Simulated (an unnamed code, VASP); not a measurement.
Two plane-wave programs on SrEuMgWO6

File INCAR:

```
  PREC = Accurate
  ENCUT = 600
  EDIFF = 1E-6
  ISMEAR = 0
  SIGMA = 0.02
  LREAL = F
  LASPH = T
  NELM = 150
  ALGO = Normal
  ISIF = 3
  LWAVE = F
  LCHARG = F
  ISPIN = 2
  MAGMOM = 7.52 0 0 0 0 0 0 0 0 0
  LORBIT = 11
  LMAXMIX = 6
  LDAU = T
  LDAUTYPE = 2
  LDAUL = 3 -1 -1 -1 -1
  LDAUU = 6 0 0 0 0
  LDAUJ = 0 0 0 0 0
  LDAUPRINT = 1
  GGA = PS
  IBRION = 2
  NSW = 100
  EDIFFG = -0.005
  KPAR = 2
```

The input KPOINTS:

```
regular mesh
0
Gamma
  6 6 6
```

POSCAR

```
SrEuMgWO6
1.0
    0.0000000000      3.9452142340      3.9452142340
    3.9452142340      0.0000000000      3.9452142340
    3.9452142340      3.9452142340      0.0000000000
Eu Mg O Sr W
1 1 6 1 1
Direct
    0.2500000000      0.2500000000      0.2500000000
    0.0000000000      0.0000000000      0.0000000000
    0.7425240228      0.2574759772      0.2574759772
    0.2574759772      0.7425240228      0.7425240228
    0.2574759772      0.7425240228      0.2574759772
    0.7425240228      0.2574759772      0.7425240228
    0.2574759772      0.2574759772      0.7425240228
    0.7425240228      0.7425240228      0.2574759772
    0.7500000000      0.7500000000      0.7500000000
    0.5000000000      0.5000000000      0.5000000000
```

Input for the unnamed code:

```yaml
crystal:
  lattice:
    - [0.0, 3.945214234, 3.945214234]
    - [3.945214234, 0.0, 3.945214234]
    - [3.945214234, 3.945214234, 0.0]
  atoms:
    - { symbol: Eu, position: [0.25, 0.25, 0.25], spin: 7.52 }
    - { symbol: Mg, position: [0.0, 0.0, 0.0] }
    - { symbol: O, position: [0.7425240228, 0.2574759772, 0.2574759772] }
    - { symbol: O, position: [0.2574759772, 0.7425240228, 0.7425240228] }
    - { symbol: O, position: [0.2574759772, 0.7425240228, 0.2574759772] }
    - { symbol: O, position: [0.7425240228, 0.2574759772, 0.7425240228] }
    - { symbol: O, position: [0.2574759772, 0.2574759772, 0.7425240228] }
    - { symbol: O, position: [0.7425240228, 0.7425240228, 0.2574759772] }
    - { symbol: Sr, position: [0.75, 0.75, 0.75] }
    - { symbol: W, position: [0.5, 0.5, 0.5] }
basis:
  ecutwfc: 420
kpoints:
  mp_grid: { grid: [6, 6, 6] }
hamiltonian:
  xc: pbesol
  hubbard: { sites: [{ species: Eu, l: f, u_eff: 6.0 }] }
scf:
  occupations: { method: gaussian, width: 0.02 }
  lower_state_search: "off"
output:
  forces: true
  stress: true
  eigenvalues: true
  populations: true
  hubbard: { sites: [{ species: Eu, l: f }] }
magnetization:
  spin_polarized: true
relax:
  adjacent_minimum: "off"
  f_tol: 0.005
  max_steps: 80
  cell: { stress_tol: 0.05 }
```

Alike in both runs: task relaxation of cell and atoms; functional PBEsol; k mesh 6 × 6 × 6; occupations gaussian, width 0.02 eV; collinear spin; Hubbard terms Eu f U = 6.0 eV.

```csv
,VASP,unnamed code
version,VASP 6.6.1,unnamed code
potentials or method,"VASP PAW PBE potentials, release 64 (Eu, Mg, O, Sr_sv, W_sv)","scalar-relativistic, plane waves, PAW"
plane-wave cutoff (eV),600,420
valence electrons in the cell,79,87
```

```csv
,VASP,unnamed code,unnamed code less VASP
"gap on the k mesh at the Fermi level, each at its own relaxed structure (eV)",1.13,1.68,+0.546
net moment per atom (μB),0.70,0.70,0.000
size of the moment on the site where the two differ most (μB),6.73,6.83,+0.107
relaxed volume (Å³/atom),12.29,12.27,-0.013
relaxed length of the cell vector where the two differ most in proportion (Å),5.580,5.578,-0.0019
```

VASP's potentials were made for PBE, not for PBEsol. Site moments also hang on the region over which each program counts them. The programs project onto different local orbitals, so the same U acts differently, and such runs can settle in different states. VASP's potentials hold 79 valence electrons a cell and the unnamed code's 87, so a difference there can come from the potentials and not from the codes.

Spin-orbit coupling is off throughout.

Run times:

- unnamed code: 20 s of wall time on 8 threads of an Arm Neoverse V1, started by `dft run input.yaml --threads 8 --pin off --max-ram 14336MiB --backend cpu --events-out ev --progress --plain --runs-dir out`.

Each time is that of a single run on a shared host, so it is rough. The unnamed code's time covers its whole relaxation, of 4 steps. The unnamed code was a development build. These times show the scale of the cost.
